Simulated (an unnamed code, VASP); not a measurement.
# One calculation of HgS, two programs

```xyz
6
Lattice="4.0158 0.0000 0.0000 -2.0079 3.4778 0.0000 0.0000 0.0000 9.2373" Properties=species:S:1:pos:R:3 pbc="T T T"
Hg    2.7650    0.0000    6.1582
Hg   -1.3825    2.3945    3.0791
Hg    0.6254    1.0832    0.0000
S     2.0776    0.0000    1.5395
S    -1.0388    1.7993    7.6977
S     0.9691    1.6785    4.6186
```

Alike in both runs: task relaxation of the atoms; functional LDA; k mesh 6 × 6 × 2; no spin polarisation.

|  | VASP | unnamed code |
| --- | --- | --- |
| version | VASP 6.6.1 | unnamed code |
| potentials or method | VASP PAW LDA potentials, release 64 (Hg_sv_GW, S) | PAW with the unnamed code's default frozen-core files, scalar-relativistic |
| plane-wave cutoff (eV) | 450 | 420 |
| occupations | gaussian, width 0.01 eV | fixed |
| valence electrons in the cell | 78 | 78 |

The unnamed code gave:

```
gap on the k mesh at the Fermi level, each at its own relaxed structure (eV) : 0.97
```

Question: Which values does VASP return?

Answer: gap on the k mesh at the Fermi level, each at its own relaxed structure (eV): 0.96.

LDA's correlation is that of Perdew and Zunger in VASP and of Perdew and Wang (1992) in the unnamed code. The unnamed code's warnings: stress scf threshold loose.

Neither program's run includes spin-orbit coupling.

Time and hardware:

|  | VASP | unnamed code |
| --- | --- | --- |
| wall time | not given | 13 s |
| run on | 1 core | 2 threads |
| processor | AMD EPYC 9R45 (Zen 5) | Arm Neoverse V2 |
| launch command | `mpirun -np 1 vasp_std > vasp.out` | `dft run input.yaml --threads 2 --pin off --max-ram 6144MiB --backend cpu --events-out ev --progress --plain --runs-dir out` |

Each run was timed once on a shared host, so it is rough. The unnamed code's time covers its whole relaxation, of 5 steps. The unnamed code was a development build.
